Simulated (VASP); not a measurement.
# MgBe2S3 (P4/mmm) in VASP: single point with PBE

Aim: the single point of MgBe2S3 with PBE.

All numbers are computed with VASP 6.6.1; they aren't measurements. Logs are shortened: lines on timing, memory, paths and dates and some standing lists are left out, and cuts for length are marked.

## (1) The cell of the first run

It takes space group P4/mmm (No. 123, tetragonal). Conventional cell: a = 3.852 Å, b = 3.852 Å, c = 8.482 Å, α = 90.00°, β = 90.00°, γ = 90.00°. Within 3.9 Å of Mg (site symmetry 4/mmm) lie 8 S at 2.93 Å and 4 Mg at 3.85 Å. Within 2.6 Å of Be (site symmetry mmm) lie 2 S at 1.93 Å. Within 3.0 Å of S (site symmetry 4mm) lie 1 S at 2.17 Å and 4 Mg at 2.93 Å. Within 2.6 Å of S (site symmetry 4/mmm) lie 4 Be at 1.93 Å.

## (2) Single point, PBE

Input file INCAR:

```
  ALGO = Normal
  EDIFF = 1E-6
  ENCUT = 600
  GGA = PE
  GGA_COMPAT = F
  ISIF = 2
  ISMEAR = 0
  LASPH = T
  LCHARG = F
  LREAL = F
  LWAVE = F
  NBANDS = 21
  NELM = 120
  PREC = Accurate
  SIGMA = 0.1
```

Input file KPOINTS:

```
k-points
0
Gamma
  10 10 6
```

Input file POSCAR:

```
MgBe2S3
1.0
    3.8518260999      0.0000000000      0.0000000000
    0.0000000000      3.8518260999      0.0000000000
    0.0000000000      0.0000000000      8.4823049548
Mg Be S
1 2 3
Direct
    0.0000000000      0.0000000000      0.0000000000
    0.5000000000      0.0000000000      0.5000000000
    0.0000000000      0.5000000000      0.5000000000
    0.5000000000      0.5000000000      0.8718011488
    0.5000000000      0.5000000000      0.1281988512
    0.5000000000      0.5000000000      0.5000000000
```

Potentials or basis: VASP PAW PBE potentials, release 64 (Mg, Be, S).

Launch:

```sh
$ cat potpaw_PBE.64/Mg/POTCAR potpaw_PBE.64/Be/POTCAR potpaw_PBE.64/S/POTCAR > POTCAR
$ mpirun -np 1 vasp_std > vasp.out
```

OUTCAR:

```text
EDIFF = 1E-6
   ENCUT = 600
   GGA = PE
   ISIF = 2
   ISMEAR = 0
   LASPH = T
   LREAL = F
   NELM = 120
   PREC = Accurate

 ion  position               nearest neighbor table
   1  0.000  0.000  0.000-   4 2.93   5 2.93   4 2.93   5 2.93   4 2.93   5 2.93   4 2.93   5 2.93

   2  0.500  0.000  0.500-   6 1.93   6 1.93
   3  0.000  0.500  0.500-   6 1.93   6 1.93
   4  0.500  0.500  0.872-   5 2.17   1 2.93   1 2.93   1 2.93   1 2.93
   5  0.500  0.500  0.128-   4 2.17   1 2.93   1 2.93   1 2.93   1 2.93
   6  0.500  0.500  0.500-   2 1.93   3 1.93   2 1.93   3 1.93

  LATTYP: Found a simple tetragonal cell.
 ALAT       =     3.8518260999
 C/A-ratio  =     2.2021515860

  Lattice vectors:

 A1 = (   3.8518260999,   0.0000000000,   0.0000000000)
 A2 = (   0.0000000000,   3.8518260999,   0.0000000000)
 A3 = (   0.0000000000,   0.0000000000,   8.4823049548)

Analysis of symmetry for initial positions (statically):
=====================================================================
 Subroutine PRICEL returns:
 Original cell was already a primitive cell.

 Routine SETGRP: Setting up the symmetry group for a
 simple tetragonal supercell.

 Subroutine GETGRP returns: Found 16 space group operations
 (whereof 16 operations were pure point group operations)
 out of a pool of 16 trial point group operations.

The static configuration has the point symmetry D_4h.

Analysis of symmetry for dynamics (positions and initial velocities):
=====================================================================
 Subroutine PRICEL returns:
 Original cell was already a primitive cell.

 Routine SETGRP: Setting up the symmetry group for a
 simple tetragonal supercell.

 Subroutine GETGRP returns: Found 16 space group operations
 (whereof 16 operations were pure point group operations)
 out of a pool of 16 trial point group operations.

The dynamic configuration has the point symmetry D_4h.

 Subroutine INISYM returns: Found 16 space group operations
 (whereof 16 operations are pure point group operations),
 and found     1 'primitive' translations

----------------------------------------------------------------------------------------

                                     Primitive cell

  volume of cell :     125.8483

  direct lattice vectors                    reciprocal lattice vectors
     3.851826100  0.000000000  0.000000000     0.259617120  0.000000000  0.000000000
[... 97 lines left out ...]
   NSW    =      0    number of steps for IOM
   IBRION =     -1    ionic relax: 0-MD 1-quasi-New 2-CG
   NFREE  =      0    steps in history (QN), initial steepest desc. (CG)
   ISIF   =      2    stress and relaxation
   ISYM   =      2    0-nonsym 1-usesym 2-fastsym
   POTIM  = 0.5000    time-step for ionic-motion
   TEBEG  =    0.0;   TEEND  =   0.0 temperature during run
   PSTRESS=    0.0 pullay stress
   NELECT =      24.0000    total number of electrons
   NUPDOWN=      -1.0000    fix difference up-down
   EMIN   =  10.00;   EMAX   =-10.00  energy-range for DOS
   EFERMI =   0.00;   METHOD = LEGACY
   ISMEAR =     0;   SIGMA  =   0.10  broadening in eV -4-tet -1-fermi 0-gaus
   EFERMI_NEDOS =   21; number of points for ismear=-14 and -15
   IALGO  =     38    algorithm
   IMIX   =      4    mixing-type and parameters
     AMIX     =   0.40;   BMIX     =  1.00
     AMIX_MAG =   1.60;   BMIX_MAG =  1.00
  volume/ion in A,a.u.               =      20.97       141.54
  Fermi-wavevector in a.u.,A,eV,Ry     =   0.942315  1.780717 12.081400  0.887958
  Thomas-Fermi vector in A             =   2.069912
   LORBIT       =      0    0 simple, 1 ext, 2 COOP (PROOUT), +10 PAW based schemes
   GGA     = PE    functional components
   LHFCALC =     F    Hartree Fock is set to
   AEXX    =    0.0000 exact exchange contribution
   IVDW    =     0    specifies the selected vdW correction
   LEPSILON=     F    determine dielectric tensor
   LRPA    =     F    only Hartree local field effects (RPA)
 non-spin polarized calculation
 Gauss-broadening in eV      SIGMA  =   0.10
  energy-cutoff  :      600.00
  volume of cell :      125.85
 maximum number of plane-waves:      4226
 NGX is ok and might be reduce to    32

 number of electron      23.9999999 magnetization

 Free energy of the ion-electron system (eV)
  ---------------------------------------------------
  ext. energy  EPLUGINS =         0.00000000
  ---------------------------------------------------
  free energy    TOTEN  =       -19.96191319 eV

  energy without entropy =      -19.94564627  energy(sigma->0) =      -19.95377973

 E-fermi :   3.8937     XC(G=0):  -8.4281

 val. band max:        3.8930676821   @ k =   0.4000   0.1000   0.3333
 cond. band min:       3.8997884790   @ k =   0.3000   0.0000   0.1667
 fundamental gap:      0.0067207969
 Fermi energy:         3.8937319124

 k-point     1 :       0.0000    0.0000    0.0000
  band No.  band energies     occupation
      1     -12.5427      2.00000
      2     -11.4565      2.00000
      3      -7.8985      2.00000
      4      -3.8908      2.00000
      5      -3.8908      2.00000
      6      -2.1134      2.00000
[... 565 lines left out ...]
     20       8.2998      0.00000
     21       8.9301      0.00000

 [... further k-points ...]

------------------------ aborting loop because EDIFF is reached ----------------------------------------

  FORCE on cell =-STRESS in cart. coord.  units (eV):
  Direction    XX          YY          ZZ          XY          YZ          ZX
  --------------------------------------------------------------------------------------
  -------------------------------------------------------------------------------------
  Total       -0.0487685     -0.0487685     -0.2040944      0.0000000     -0.0000000     -0.0000000
  in kB       -0.6208734     -0.6208734     -2.5983303      0.0000000     -0.0000000     -0.0000000
  external PRESSURE =      -1.2800257 kB  Pullay stress =       0.0000000 kB

 VOLUME and BASIS-vectors are now :
 -----------------------------------------------------------------------------
  energy-cutoff  :      600.00
  volume of cell :      125.85
      direct lattice vectors                 reciprocal lattice vectors
     3.851826100  0.000000000  0.000000000     0.259617120  0.000000000  0.000000000
     0.000000000  3.851826100  0.000000000     0.000000000  0.259617120  0.000000000
     0.000000000  0.000000000  8.482304955     0.000000000  0.000000000  0.117892484

 POSITION                                       TOTAL-FORCE (eV/Angst)
 -----------------------------------------------------------------------------------
      0.00000      0.00000      0.00000         0.000000      0.000000      0.000000
      1.92591      0.00000      4.24115         0.000000      0.000000      0.000000
      0.00000      1.92591      4.24115         0.000000      0.000000      0.000000
      1.92591      1.92591      7.39488         0.000000     -0.000000      0.094706
      1.92591      1.92591      1.08742         0.000000      0.000000     -0.094706
      1.92591      1.92591      4.24115         0.000000      0.000000      0.000000
 -----------------------------------------------------------------------------------
    total drift:                                0.000000     -0.000000      0.000000

  FREE ENERGIE OF THE ION-ELECTRON SYSTEM (eV)
  ---------------------------------------------------
  free  energy   TOTEN  =       -19.9619131921 eV

  energy  without entropy=      -19.9456462719  energy(sigma->0) =      -19.95377973
```

stdout:

```text
POSCAR found type information on POSCAR MgBeS
 POSCAR found :  3 types and       6 ions
 scaLAPACK will be used
 LDA part: xc-table for (Slater+PW92), standard interpolation
 POSCAR, INCAR and KPOINTS ok, starting setup
 FFT: planning ... GRIDC
 FFT: planning ... GRID_SOFT
 FFT: planning ... GRID
 WAVECAR not read
 entering main loop
```

It took 4.5 min on 1 thread of Intel Xeon 8481C, shared host; peak memory 0.43 GiB.

Results:

```yaml
Free_energy: -19.9619 eV
Pressure: -0.1 GPa
Largest_force: 0.095 eV/Å
Band_gap_on_the_k_mesh: zero (bands 12 and 13 overlap by 1.18 eV)
```

Forces in eV/Å, atoms in the order of the input:
```
Mg   0.000  0.000  0.000
Be   0.000  0.000  0.000
Be   0.000  0.000  0.000
S    0.000  0.000  0.095
S    0.000  0.000 -0.095
S    0.000  0.000  0.000
```

Stress tensor (GPa, compression positive):
```
-0.06  0.00  0.00
 0.00 -0.06  0.00
 0.00  0.00 -0.26
```
